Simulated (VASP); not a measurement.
Here is a VASP 6.6.1 calculation.

The input INCAR:

```
PREC = Accurate
ENCUT = 520
EDIFF = 1E-6
ISMEAR = 0
SIGMA = 0.2
LREAL = F
LASPH = T
NELM = 150
ALGO = Normal
ISIF = 2
LWAVE = F
LCHARG = F
ISPIN = 2
MAGMOM = 0.85 0.84 -0.85 0 0 0 0 0 0 0 0 0
LORBIT = 11
LMAXMIX = 4
GGA = PE
NBANDS = 66
```

KPOINTS

```
regular mesh
0
Gamma
  6 6 1
```

Contents of POSCAR:

```
V3MoS8
1.0
    3.1819766801      0.0000000000      0.0000000000
   -1.5909883401      2.7556726392      0.0000000000
    0.0000000000      0.0000000000     27.6560477662
V Mo S
3 1 8
Direct
    0.3333333333      0.6666666667      0.0009662844
    0.6666666667      0.3333333333      0.2474062644
    0.6666666667      0.3333333333      0.7515998041
    0.3333333333      0.6666666667      0.5000253301
    0.3333333333      0.6666666667      0.1936443951
    0.3333333333      0.6666666667      0.6978148530
    0.6666666667      0.3333333333      0.9471423313
    0.6666666667      0.3333333333      0.4435131750
    0.3333333333      0.6666666667      0.3012205891
    0.3333333333      0.6666666667      0.8053964246
    0.6666666667      0.3333333333      0.0547390109
    0.6666666667      0.3333333333      0.5565315379
```

Potentials or basis: VASP PAW PBE potentials, release 64 (V_sv, Mo_sv, S).

The run is started by

```bash
$ cat potpaw_PBE.64/V_sv/POTCAR potpaw_PBE.64/Mo_sv/POTCAR potpaw_PBE.64/S/POTCAR > POTCAR
$ mpirun -np 1 vasp_std > vasp.out
```

Task: Estimate the largest force.

Result: 0.035 eV/Å.

Task: What does it give for the site moments?

Result: V +0.76, +0.75, -0.76; Mo -0.00; S -0.04, +0.04, -0.00, +0.00 (each value once) μB.

Task: Estimate the net moment.

Result: 0.78 μB per cell.

Forces on the atoms (eV/Å):
```
V    0.000  0.000 -0.003
V    0.000  0.000 -0.002
V    0.000  0.000  0.007
Mo   0.000  0.000 -0.002
S    0.000  0.000  0.035
S    0.000  0.000  0.029
S    0.000  0.000  0.035
S    0.000  0.000  0.003
S    0.000  0.000 -0.033
S    0.000  0.000 -0.035
S    0.000  0.000 -0.032
S    0.000  0.000 -0.002
```

Caveat: the k points lie up to 0.38 Å⁻¹ apart.

The PBE single point behind this (12 atoms in its input) took 6.7 min of wall time on one MPI rank of Intel Xeon Platinum 8488C (Sapphire Rapids). The host was shared with other jobs, which can slow a run.
